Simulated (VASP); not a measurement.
# AlCo in VASP: notebook, part 3 of 3

VASP 6.6.1. The steps go on from the part before.

### 6 Single point, PBE (strain +0.050 along x and y, +0.000 along z)

The input, INCAR:

```
SYSTEM = AlCo
  PREC = Accurate
  ENCUT = 520
  EDIFF = 1E-6
  ISMEAR = 0
  SIGMA = 0.15
  LREAL = .FALSE.
  LASPH = .TRUE.
  NELM = 100
  ALGO = Fast
  ISIF = 2
  LWAVE = .FALSE.
  LCHARG = .TRUE.
  GGA = PE
  LELF = .TRUE.
  LVHAR = .TRUE.
  NBANDS = 13
```

The input, KPOINTS:

```
Automatic mesh
0
G
  22 22 22
  0 0 0
```

The input, POSCAR:

```
AlCo
1.0
    2.9944975158      0.0000000000      0.0000000000
    0.0000000000      2.9944975158      0.0000000000
    0.0000000000      0.0000000000      2.8519023960
Al Co
1 1
Direct
    0.0000000000      0.0000000000      0.0000000000
    0.5000000000      0.5000000000      0.5000000000
```

Potentials or basis: VASP PAW PBE potentials, release 64 (Al, Co).

Command:

```console
> cat potpaw_PBE.64/Al/POTCAR potpaw_PBE.64/Co/POTCAR > POTCAR
> mpirun -np 1 vasp_std > vasp.out
```

OUTCAR:

```text
SYSTEM = AlCo
   PREC = Accurate
   ENCUT = 520
   EDIFF = 1E-6
   ISMEAR = 0
   LREAL = .FALSE.
   LASPH = .TRUE.
   NELM = 100
   ISIF = 2
   GGA = PE

 ion  position               nearest neighbor table
   1  0.000  0.000  0.000-   2 2.55   2 2.55   2 2.55   2 2.55   2 2.55   2 2.55   2 2.55   2 2.55

   2  0.500  0.500  0.500-   1 2.55   1 2.55   1 2.55   1 2.55   1 2.55   1 2.55   1 2.55   1 2.55

  LATTYP: Found a simple tetragonal cell.
 ALAT       =     2.9944975158
 C/A-ratio  =     0.9523809524

  Lattice vectors:

 A1 = (   2.9944975158,   0.0000000000,   0.0000000000)
 A2 = (   0.0000000000,   2.9944975158,   0.0000000000)
 A3 = (   0.0000000000,   0.0000000000,   2.8519023960)

Analysis of symmetry for initial positions (statically):
=====================================================================
 Subroutine PRICEL returns:
 Original cell was already a primitive cell.

 Routine SETGRP: Setting up the symmetry group for a
 simple tetragonal supercell.

 Subroutine GETGRP returns: Found 16 space group operations
 (whereof 16 operations were pure point group operations)
 out of a pool of 16 trial point group operations.

The static configuration has the point symmetry D_4h.

[... 178 lines left out ...]
      8      14.2395      0.00000
      9      15.9213      0.00000
     10      17.4545      0.00000
     11      17.6891      0.00000
     12      22.7239      0.00000
     13      29.0251      0.00000
[... 354 lines left out ...]
  band No.  band energies     occupation
      1      -0.8395      2.00000
      2       6.7064      2.00000
      3       6.8186      2.00000
      4       8.3024      2.00000
      5       8.5696      2.00000
      6       8.5951      2.00000
      7      13.1405      0.00000
      8      13.4409      0.00000
      9      16.2888      0.00000
     10      18.3842      0.00000
     11      19.0176      0.00000
     12      23.4870      0.00000
     13      26.0319      0.00000

 [... further k-points ...]

------------------------ aborting loop because EDIFF is reached ----------------------------------------

  FORCE on cell =-STRESS in cart. coord.  units (eV):
  Direction    XX          YY          ZZ          XY          YZ          ZX
  --------------------------------------------------------------------------------------
  -------------------------------------------------------------------------------------
  Total       -2.6230589     -2.6230589     -1.5243142      0.0000000      0.0000000      0.0000000
  in kB     -164.3372632   -164.3372632    -95.4998066      0.0000000      0.0000000      0.0000000
  external PRESSURE =    -141.3914443 kB  Pullay stress =       0.0000000 kB

 VOLUME and BASIS-vectors are now :
 -----------------------------------------------------------------------------
  energy-cutoff  :      520.00
  volume of cell :       25.57
      direct lattice vectors                 reciprocal lattice vectors
     2.994497516  0.000000000  0.000000000     0.333945844  0.000000000  0.000000000
     0.000000000  2.994497516  0.000000000     0.000000000  0.333945844  0.000000000
     0.000000000  0.000000000  2.851902396     0.000000000  0.000000000  0.350643136

 POSITION                                       TOTAL-FORCE (eV/Angst)
 -----------------------------------------------------------------------------------
      0.00000      0.00000      0.00000         0.000000      0.000000      0.000000
      1.49725      1.49725      1.42595         0.000000      0.000000      0.000000
 -----------------------------------------------------------------------------------
    total drift:                                0.000000     -0.000000     -0.000000

  FREE ENERGIE OF THE ION-ELECTRON SYSTEM (eV)
  ---------------------------------------------------
  free  energy   TOTEN  =       -11.8617610432 eV

  energy  without entropy=      -11.8479754056  energy(sigma->0) =      -11.85486822
```

OSZICAR:

```text
N       E                     dE             d eps       ncg     rms          rms(c)
DAV:   1     0.350111867115E+02    0.35011E+02   -0.51552E+03 24512   0.942E+02
DAV:   2    -0.119003618360E+02   -0.46912E+02   -0.42730E+02 25391   0.166E+02
DAV:   3    -0.134340356504E+02   -0.15337E+01   -0.15216E+01 29912   0.351E+01
DAV:   4    -0.134580633880E+02   -0.24028E-01   -0.24021E-01 28501   0.397E+00
DAV:   5    -0.134588872145E+02   -0.82383E-03   -0.82381E-03 30774   0.796E-01    0.119E+01
RMM:   6    -0.171096711327E+02   -0.36508E+01   -0.18105E+01 28649   0.547E+01    0.207E+01
RMM:   7    -0.118751254181E+02    0.52345E+01   -0.55648E+00 25526   0.290E+01    0.230E+00
RMM:   8    -0.118727024582E+02    0.24230E-02   -0.50417E-02 25989   0.166E+00    0.113E+00
RMM:   9    -0.118854156298E+02   -0.12713E-01   -0.49849E-02 28748   0.176E+00    0.135E+00
RMM:  10    -0.118620409489E+02    0.23375E-01   -0.21092E-02 27891   0.195E+00    0.146E-01
RMM:  11    -0.118620614062E+02   -0.20457E-04   -0.76024E-04 30330   0.201E-01    0.158E-01
RMM:  12    -0.118617513427E+02    0.31006E-03   -0.42900E-04 31997   0.199E-01    0.235E-02
RMM:  13    -0.118617598411E+02   -0.84984E-05   -0.88502E-05 33007   0.695E-02    0.169E-02
RMM:  14    -0.118617606545E+02   -0.81345E-06   -0.21218E-05 34590   0.387E-02    0.809E-03
RMM:  15    -0.118617610432E+02   -0.38868E-06   -0.56634E-06 28275   0.217E-02
   1 F= -.11861761E+02 E0= -.11854868E+02  d E =-.137856E-01
```

stdout:

```text
POSCAR found type information on POSCAR AlCo
 POSCAR found :  2 types and       2 ions
 scaLAPACK will be used
 LDA part: xc-table for (Slater+PW92), standard interpolation
 POSCAR, INCAR and KPOINTS ok, starting setup
 FFT: planning ... GRIDC
 FFT: planning ... GRID_SOFT
 FFT: planning ... GRID
 WAVECAR not read
 entering main loop
```

Wall time 2.8 min (1 thread of AMD EPYC 9R45 (Zen 5), shared host); peak memory 0.39 GiB.

Results:

| Property | Result |
| --- | --- |
| Free energy | -11.8618 eV |
| Pressure | -14.1 GPa |
| Band gap on the k mesh | zero (bands 6 and 7 overlap by 2.66 eV) |

Levels at points of the mesh, in eV from the Fermi level:
| k point | band 2 | band 3 | band 4 | band 5 | band 6 | band 7 | band 8 | band 9 | band 10 | band 11 |
| --- | --- | --- | --- | --- | --- | --- | --- | --- | --- | --- |
| (0.00, 0.00, 0.00) | -2.52 | -2.45 | -0.78 | -0.61 | -0.61 | 5.00 | 5.00 | 6.68 | 8.22 | 8.45 |
| (0.50, 0.00, 0.00) | -6.12 | -2.00 | -1.56 | -1.23 | -0.53 | 0.06 | 8.24 | 9.55 | 10.07 | 11.14 |
| (0.50, 0.50, 0.00) | -2.69 | -2.61 | -2.61 | -1.08 | -1.08 | -0.24 | 1.91 | 2.69 | 12.48 | 15.50 |
| (0.00, 0.00, 0.50) | -5.96 | -1.93 | -1.52 | -1.52 | -0.65 | 0.45 | 8.34 | 9.72 | 9.72 | 10.55 |
| (0.50, 0.00, 0.50) | -2.59 | -2.45 | -2.16 | -1.32 | -1.29 | -0.12 | 2.37 | 3.08 | 11.35 | 14.47 |
| (0.50, 0.50, 0.50) | -3.42 | -3.42 | -0.20 | -0.04 | 2.41 | 2.41 | 2.55 | 3.29 | 4.51 | 5.04 |

Caveat: the cell differs from its parent crystal (strain +0.050 along x and y, +0.000 along z); the cell stands under tension; the run has no spin polarisation.

### 7 Summary

```tsv
cell	gap on the mesh (eV)	pressure (GPa)
a = 2.709 Å, 2 atoms	none	38.2
a = 2.709, b = 2.709, c = 2.852 Å, 2 atoms	none	22.9
a = 2.852, b = 2.852, c = 2.709 Å, 2 atoms	none	10.4
a = 2.852, b = 2.852, c = 2.994 Å, 2 atoms	none	-7.7
a = 2.994, b = 2.994, c = 2.852 Å, 2 atoms	none	-14.1
```

Alike in all rows: task single point; level PBE; potentials or basis VASP PAW PBE potentials, release 64 (Al, Co); no spin polarisation; k mesh 22 × 22 × 22; cutoff (eV) 520; smearing gaussian 0.15 eV.

Caveats: the run has no spin polarisation; the cell stands under pressure (at least some runs); the cell stands under tension (at least some runs).

Absolute energies hang on the potentials; compare differences alone.
